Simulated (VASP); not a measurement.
# InAs in VASP: a series of runs

The runs below take InAs through single point, with PBE, r2SCAN.

Everything below comes from runs of VASP 6.6.1. Logs are shortened: lines on timing, memory, paths and dates and some standing lists are left out, and cuts for length are marked.

## (1) The cell of the first run

Symmetry: F-43m, No. 216, cubic system. The conventional cell has a = 6.109 Å, b = 6.109 Å, c = 6.109 Å, α = 90.00°, β = 90.00°, γ = 90.00°. In (site symmetry -43m) has 4 As at 2.65 Å within 3.5 Å. As (site symmetry -43m) has 4 In at 2.65 Å within 3.5 Å.

## (2) Single point, PBE

INCAR

```
SYSTEM = InAs
ALGO = Normal
EDIFF = 1E-7
ENCUT = 520
GGA = PE
ISIF = 2
ISMEAR = -1
LASPH = .True.
LCHARG = .False.
LREAL = .False.
LWAVE = .False.
NBANDS = 16
NELM = 80
PREC = Accurate
SIGMA = 0.02
```

KPOINTS

```
k-points
0
Gamma
  8 8 8
  0 0 0
```

POSCAR

```
InAs
1.0
    0.0000000000      3.0545904709      3.0545904709
    3.0545904709      0.0000000000      3.0545904709
    3.0545904709      3.0545904709      0.0000000000
In As
1 1
Direct
    0.0000000000      0.0000000000      0.0000000000
    0.2500000000      0.2500000000      0.2500000000
```

Potentials or basis: VASP PAW PBE potentials, release 64 (In_d, As).

Launch:

```sh
cat potpaw_PBE.64/In_d/POTCAR potpaw_PBE.64/As/POTCAR > POTCAR
mpirun -np 1 vasp_std > vasp.out
```

OUTCAR:

```text
SYSTEM = InAs
   EDIFF = 1E-7
   ENCUT = 520
   GGA = PE
   ISIF = 2
   ISMEAR = -1
   LASPH = .True.
   LREAL = .False.
   NELM = 80
   PREC = Accurate

 ion  position               nearest neighbor table
   1  0.000  0.000  0.000-   2 2.65   2 2.65   2 2.65   2 2.65
   2  0.250  0.250  0.250-   1 2.65   1 2.65   1 2.65   1 2.65

  LATTYP: Found a face centered cubic cell.
 ALAT       =     6.1091809418

  Lattice vectors:

 A1 = (   0.0000000000,   3.0545904709,   3.0545904709)
 A2 = (   3.0545904709,   0.0000000000,   3.0545904709)
 A3 = (   3.0545904709,   3.0545904709,   0.0000000000)

Analysis of symmetry for initial positions (statically):
=====================================================================
 Subroutine PRICEL returns:
 Original cell was already a primitive cell.

 Routine SETGRP: Setting up the symmetry group for a
 face centered cubic supercell.

 Subroutine GETGRP returns: Found 24 space group operations
 (whereof 24 operations were pure point group operations)
 out of a pool of 48 trial point group operations.

The static configuration has the point symmetry T_d .

Analysis of symmetry for dynamics (positions and initial velocities):
=====================================================================
 Subroutine PRICEL returns:
 Original cell was already a primitive cell.

 Routine SETGRP: Setting up the symmetry group for a
 face centered cubic supercell.

 Subroutine GETGRP returns: Found 24 space group operations
 (whereof 24 operations were pure point group operations)
 out of a pool of 48 trial point group operations.

The dynamic configuration has the point symmetry T_d .

 Subroutine INISYM returns: Found 24 space group operations
 (whereof 24 operations are pure point group operations),
 and found     1 'primitive' translations

----------------------------------------------------------------------------------------

                                     Primitive cell

  volume of cell :      57.0019

  direct lattice vectors                    reciprocal lattice vectors
     0.000000000  3.054590471  3.054590471    -0.163688064  0.163688064  0.163688064
     3.054590471  0.000000000  3.054590471     0.163688064 -0.163688064  0.163688064
     3.054590471  3.054590471  0.000000000     0.163688064  0.163688064 -0.163688064

  length of vectors
     4.319843271  4.319843271  4.319843271     0.283516043  0.283516043  0.283516043

  position of ions in fractional coordinates (direct lattice)
     0.000000000  0.000000000  0.000000000
     0.250000000  0.250000000  0.250000000

  ion indices of the primitive-cell ions
   primitive index   ion index
                 1           1
                 2           2

----------------------------------------------------------------------------------------

 KPOINTS: k-points

Automatic generation of k-mesh.
 Grid dimensions read from file:
 generate k-points for:    8    8    8

 Generating k-lattice:

  Cartesian coordinates                     Fractional coordinates (reciprocal lattice)
    -0.020461008  0.020461008  0.020461008     0.125000000  0.000000000  0.000000000
     0.020461008 -0.020461008  0.020461008     0.000000000  0.125000000  0.000000000
     0.020461008  0.020461008 -0.020461008     0.000000000  0.000000000  0.125000000

  Length of vectors
     0.035439505  0.035439505  0.035439505

  Shift w.r.t. Gamma in fractional coordinates (k-lattice)
     0.000000000  0.000000000  0.000000000

 Subroutine IBZKPT returns following result:
 ===========================================

 Found     29 irreducible k-points:

 Following reciprocal coordinates:
            Coordinates               Weight
  0.000000  0.000000  0.000000      1.000000
  0.125000  0.000000  0.000000      8.000000
  0.250000  0.000000  0.000000      8.000000
  0.375000  0.000000  0.000000      8.000000
  0.500000  0.000000  0.000000      4.000000
  0.125000  0.125000  0.000000      6.000000
[... 16 lines left out ...]
  0.500000  0.250000  0.125000     48.000000
 -0.375000  0.250000  0.125000     24.000000
 [... further k-points ...]
   k-points           NKPTS =     29   k-points in BZ     NKDIM =     29   number of bands    NBANDS=     16
   number of dos      NEDOS =    301   number of ions     NIONS =      2
   total plane-waves  NPLWV =  32768
   dimension x,y,z NGX =    32 NGY =   32 NGZ =   32
   dimension x,y,z NGXF=    64 NGYF=   64 NGZF=   64
   ions per type =               1   1
   NGX,Y,Z   is equivalent  to a cutoff of  12.31, 12.31, 12.31 a.u.
   NGXF,Y,Z  is equivalent  to a cutoff of  24.63, 24.63, 24.63 a.u.
 SYSTEM =  InAs
   PREC   = accura    normal or accurate (medium, high low for compatibility)
   ISTART =      0    job   : 0-new  1-cont  2-samecut
   ICHARG =      2    charge: 1-file 2-atom 10-const
   ISPIN  =      1    spin polarized calculation?
   LNONCOLLINEAR =      F non collinear calculations
   LSORBIT =      F    spin-orbit coupling
   LASPH  =      T    aspherical Exc in radial PAW
   ENCUT  =  520.0 eV  38.22 Ry    6.18 a.u.   8.03  8.03  8.03*2*pi/ulx,y,z
   NELM   =     80;   NELMIN=  2; NELMDL= -5     # of ELM steps
   EDIFF  = 0.1E-06   stopping-criterion for ELM
   LREAL  =      F    real-space projection
   EDIFFG = 0.1E-05   stopping-criterion for IOM
   NSW    =      0    number of steps for IOM
   IBRION =     -1    ionic relax: 0-MD 1-quasi-New 2-CG
   NFREE  =      0    steps in history (QN), initial steepest desc. (CG)
   ISIF   =      2    stress and relaxation
   ISYM   =      2    0-nonsym 1-usesym 2-fastsym
   POTIM  = 0.5000    time-step for ionic-motion
   TEBEG  =    0.0;   TEEND  =   0.0 temperature during run
   PSTRESS=    0.0 pullay stress
   NELECT =      18.0000    total number of electrons
   NUPDOWN=      -1.0000    fix difference up-down
   EMIN   =  10.00;   EMAX   =-10.00  energy-range for DOS
   EFERMI =   0.00;   METHOD = LEGACY
   ISMEAR =    -1;   SIGMA  =   0.02  broadening in eV -4-tet -1-fermi 0-gaus
   EFERMI_NEDOS =   21; number of points for ismear=-14 and -15
   IALGO  =     38    algorithm
   IMIX   =      4    mixing-type and parameters
     AMIX     =   0.40;   BMIX     =  1.00
     AMIX_MAG =   1.60;   BMIX_MAG =  1.00
  volume/ion in A,a.u.               =      28.50       192.33
  Fermi-wavevector in a.u.,A,eV,Ry     =   1.114815  2.106694 16.909480  1.242812
  Thomas-Fermi vector in A             =   2.251413
   LORBIT       =      0    0 simple, 1 ext, 2 COOP (PROOUT), +10 PAW based schemes
   GGA     = PE    functional components
   LHFCALC =     F    Hartree Fock is set to
   AEXX    =    0.0000 exact exchange contribution
   IVDW    =     0    specifies the selected vdW correction
   LEPSILON=     F    determine dielectric tensor
   LRPA    =     F    only Hartree local field effects (RPA)
 non-spin polarized calculation
  energy-cutoff  :      520.00
  volume of cell :       57.00
 maximum number of plane-waves:      1572
   NGX = 17   NGY = 17   NGZ = 17

 number of electron      17.9999996 magnetization

 Free energy of the ion-electron system (eV)
  ---------------------------------------------------
  ext. energy  EPLUGINS =         0.00000000
  ---------------------------------------------------
  free energy    TOTEN  =        -7.70191639 eV

  energy without entropy =       -7.70176646  energy(sigma->0) =       -7.70184143

 E-fermi :   4.2170     XC(G=0):  -8.9584

 val. band max:        4.2031112967   @ k =   0.0000   0.0000   0.0000
 cond. band min:       5.0935933604   @ k =   0.5000   0.0000   0.0000
 fundamental gap:      0.8904820637
 Fermi energy:         4.2170020402

 k-point     1 :       0.0000    0.0000    0.0000
  band No.  band energies     occupation
      1     -10.1298      2.00000
      2     -10.1298      2.00000
      3     -10.1298      2.00000
      4     -10.0163      2.00000
      5     -10.0163      2.00000
      6      -7.4640      2.00000
[... 8 lines left out ...]
     15      13.8043      0.00000
     16      13.8043      0.00000

 k-point     2 :       0.1250    0.0000    0.0000
  band No.  band energies     occupation
      1     -10.1472      2.00000
      2     -10.1246      2.00000
      3     -10.1246      2.00000
      4     -10.0164      2.00000
      5     -10.0164      2.00000
      6      -7.3115      2.00000
[... 8 lines left out ...]
     15      12.9628      0.00000
     16      12.9628      0.00000

 k-point     3 :       0.2500    0.0000    0.0000
  band No.  band energies     occupation
      1     -10.1868      2.00000
      2     -10.1133      2.00000
      3     -10.1133      2.00000
      4     -10.0152      2.00000
      5     -10.0152      2.00000
      6      -6.8945      2.00000
[... 8 lines left out ...]
     15      12.7214      0.00000
     16      12.7214      0.00000

 k-point     4 :       0.3750    0.0000    0.0000
  band No.  band energies     occupation
      1     -10.2237      2.00000
      2     -10.1043      2.00000
      3     -10.1043      2.00000
      4     -10.0115      2.00000
      5     -10.0115      2.00000
      6      -6.3658      2.00000
[... 8 lines left out ...]
     15      13.6296      0.00000
     16      13.6296      0.00000

 k-point     5 :       0.5000    0.0000    0.0000
  band No.  band energies     occupation
      1     -10.2383      2.00000
      2     -10.1015      2.00000
      3     -10.1015      2.00000
      4     -10.0091      2.00000
      5     -10.0091      2.00000
      6      -6.0877      2.00000
[... 8 lines left out ...]
     15      14.8416      0.00000
     16      14.8416      0.00000

 k-point     6 :       0.1250    0.1250    0.0000
  band No.  band energies     occupation
      1     -10.1583      2.00000
      2     -10.1195      2.00000
      3     -10.1195      2.00000
      4     -10.0203      2.00000
      5     -10.0133      2.00000
      6      -7.2610      2.00000
[... 8 lines left out ...]
     15      12.8022      0.00000
     16      13.9719      0.00000
[... 267 lines left out ...]
 k-point    21 :       0.5000    0.5000    0.0000
  band No.  band energies     occupation
      1     -10.2928      2.00000
      2     -10.0570      2.00000
      3     -10.0570      2.00000
      4     -10.0500      2.00000
      5      -9.9959      2.00000
      6      -5.5786      2.00000
[... 8 lines left out ...]
     15      15.6225      0.00000
     16      16.2789      0.00000

 k-point    22 :       0.3750    0.2500    0.1250
  band No.  band energies     occupation
      1     -10.2206      2.00000
      2     -10.0995      2.00000
      3     -10.0953      2.00000
      4     -10.0266      2.00000
      5     -10.0077      2.00000
      6      -6.5532      2.00000
[... 8 lines left out ...]
     15      14.2318      0.00000
     16      14.8547      0.00000

 k-point    23 :       0.5000    0.2500    0.1250
  band No.  band energies     occupation
      1     -10.2445      2.00000
      2     -10.0946      2.00000
      3     -10.0853      2.00000
      4     -10.0244      2.00000
      5     -10.0077      2.00000
      6      -6.0805      2.00000
[... 8 lines left out ...]
     15      14.3791      0.00000
     16      15.2136      0.00000

 k-point    24 :      -0.3750    0.2500    0.1250
  band No.  band energies     occupation
      1     -10.2535      2.00000
      2     -10.0937      2.00000
      3     -10.0817      2.00000
      4     -10.0207      2.00000
      5     -10.0095      2.00000
      6      -5.8379      2.00000
[... 8 lines left out ...]
     15      14.5303      0.00000
     16      15.1927      0.00000

 [... further k-points ...]
[... 5 lines left out ...]
  --------------------------------------------------------------------------------------
  -------------------------------------------------------------------------------------
  Total        0.7388366      0.7388366      0.7388366     -0.0000000     -0.0000000     -0.0000000
  in kB       20.7668195     20.7668195     20.7668195     -0.0000000     -0.0000000     -0.0000000
  external PRESSURE =      20.7668195 kB  Pullay stress =       0.0000000 kB

 VOLUME and BASIS-vectors are now :
 -----------------------------------------------------------------------------
  energy-cutoff  :      520.00
  volume of cell :       57.00
      direct lattice vectors                 reciprocal lattice vectors
     0.000000000  3.054590471  3.054590471    -0.163688064  0.163688064  0.163688064
     3.054590471  0.000000000  3.054590471     0.163688064 -0.163688064  0.163688064
     3.054590471  3.054590471  0.000000000     0.163688064  0.163688064 -0.163688064

 POSITION                                       TOTAL-FORCE (eV/Angst)
 -----------------------------------------------------------------------------------
      0.00000      0.00000      0.00000        -0.000000     -0.000000     -0.000000
      1.52730      1.52730      1.52730         0.000000      0.000000      0.000000
 -----------------------------------------------------------------------------------
    total drift:                               -0.000000     -0.000000     -0.000000

  FREE ENERGIE OF THE ION-ELECTRON SYSTEM (eV)
  ---------------------------------------------------
  free  energy   TOTEN  =        -7.7019163942 eV

  energy  without entropy=       -7.7017664643  energy(sigma->0) =       -7.70184143
```

Run time: 30 s. Hardware: 1 thread of AMD EPYC 7R43 (Zen 3), shared host; peak memory 0.15 GiB.

What came out:

- Free energy: -7.7019 eV
- Pressure: 2.1 GPa
- Band gap on the k mesh: zero (filled and empty bands touch)

Caveat: spin-orbit coupling is left out, which moves the levels of the heavy elements.

(Part 1 of 3 ends here.)
